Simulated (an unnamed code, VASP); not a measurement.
One calculation of Si, two programs

INCAR

```
SYSTEM = Si
ALGO = Normal
DIPOL = 0.5 0.5 0.433
EDIFF = 1E-6
ENCUT = 520
GGA = PE
IDIPOL = 3
ISIF = 2
ISMEAR = 0
IVDW = 12
LASPH = .TRUE.
LCHARG = .FALSE.
LDIPOL = .TRUE.
LREAL = Auto
LWAVE = .FALSE.
NBANDS = 46
NELM = 100
PREC = Accurate
SIGMA = 0.05
```

Contents of KPOINTS:

```
k-points
0
G
  2 3 1
  0 0 0
```

File POSCAR:

```
Si
1.0
    7.6671877233      0.0000000000      0.0000000000
    0.0000000000      5.4215204318      0.0000000000
    0.0000000000      0.0000000000     25.1072907925
Si
16
Direct
    0.2500000000      0.0000000000      0.3186325464
    0.7500000000      0.0000000000      0.3186325464
    0.5000000000      0.2500000000      0.3186325464
    0.0000000000      0.2500000000      0.3186325464
    0.5000000000      0.5000000000      0.3949767823
    0.0000000000      0.5000000000      0.3949767823
    0.7500000000      0.7500000000      0.3949767823
    0.2500000000      0.7500000000      0.3949767823
    0.7483804932      0.0010824430      0.4717833171
    0.2486124426     -0.0122831442      0.4755408975
    0.0000085678      0.2443545936      0.4719601071
    0.4962753407      0.2412390012      0.4687599463
   -0.0005556989      0.5711595587      0.5317783496
    0.5048185786      0.5277144430      0.5378787582
    0.2545741794      0.7689890237      0.5572979900
    0.7444299570      0.7895418115      0.5536602411
```

Input for the unnamed code:

```yaml
crystal:
  lattice:
    - [7.6671877233, 0.0, 0.0]
    - [0.0, 5.4215204318, 0.0]
    - [0.0, 0.0, 25.1072907925]
  atoms:
    - { symbol: Si, position: [0.25, 0.0, 0.3186325464] }
    - { symbol: Si, position: [0.75, 0.0, 0.3186325464] }
    - { symbol: Si, position: [0.5, 0.25, 0.3186325464] }
    - { symbol: Si, position: [0.0, 0.25, 0.3186325464] }
    - { symbol: Si, position: [0.5, 0.5, 0.3949767823] }
    - { symbol: Si, position: [0.0, 0.5, 0.3949767823] }
    - { symbol: Si, position: [0.75, 0.75, 0.3949767823] }
    - { symbol: Si, position: [0.25, 0.75, 0.3949767823] }
    - { symbol: Si, position: [0.7483804932, 0.001082443, 0.4717833171] }
    - { symbol: Si, position: [0.2486124426, -0.0122831442, 0.4755408975] }
    - { symbol: Si, position: [8.5678e-06, 0.2443545936, 0.4719601071] }
    - { symbol: Si, position: [0.4962753407, 0.2412390012, 0.4687599463] }
    - { symbol: Si, position: [-0.0005556989, 0.5711595587, 0.5317783496] }
    - { symbol: Si, position: [0.5048185786, 0.527714443, 0.5378787582] }
    - { symbol: Si, position: [0.2545741794, 0.7689890237, 0.55729799] }
    - { symbol: Si, position: [0.744429957, 0.7895418115, 0.5536602411] }
basis:
  ecutwfc: 420
kpoints:
  mp_grid: { grid: [2, 3, 1] }
hamiltonian:
  xc: pbe
  dispersion: d3bj
scf:
  occupations: { method: gaussian, width: 0.05 }
output:
  forces: true
  eigenvalues: true
  write_density: true
  volumetric_format: npy
efield:
  axis: 3
  dipole_correction: true
  ramp_width: 0.04
```

Alike in both runs: task single point; functional PBE; dispersion D3(BJ); k mesh 2 × 3 × 1; occupations gaussian, width 0.05 eV; no spin polarisation.

|  | VASP | unnamed code |
| --- | --- | --- |
| version | VASP 6.6.1 | unnamed code |
| potentials or method | VASP PAW PBE potentials, release 64 (Si) | scalar-relativistic, plane waves, PAW |
| plane-wave cutoff (eV) | 520 | 420 |
| valence electrons in the cell | 64 | 64 |

```csv
,VASP,unnamed code,unnamed code less VASP
gap on the k mesh at the Fermi level (eV),0.05,0.05,+0.001
least direct gap on the mesh (eV),0.06,0.06,-0.001
rms of the force components (eV/Å),0.217,0.216,-0.0008
```

Atom by atom the forces differ by 0.002 eV/Å (rms over components).

Run times:

|  | unnamed code | VASP |
| --- | --- | --- |
| wall time | 12 s | not given |
| run on | 2 threads | 1 core |
| processor | Arm Neoverse V1 | Intel Xeon 6975P-C (Granite Rapids) |
| launch command | `dft run input.yaml --threads 2 --pin off --max-ram 5120MiB --backend cpu --events-out ev --progress --plain --runs-dir out` | `mpirun -np 1 vasp_std > vasp.out` |

Each run was timed once on a shared host, so it is rough. A run may also have computed things that aren't shown. The unnamed code was a development build.
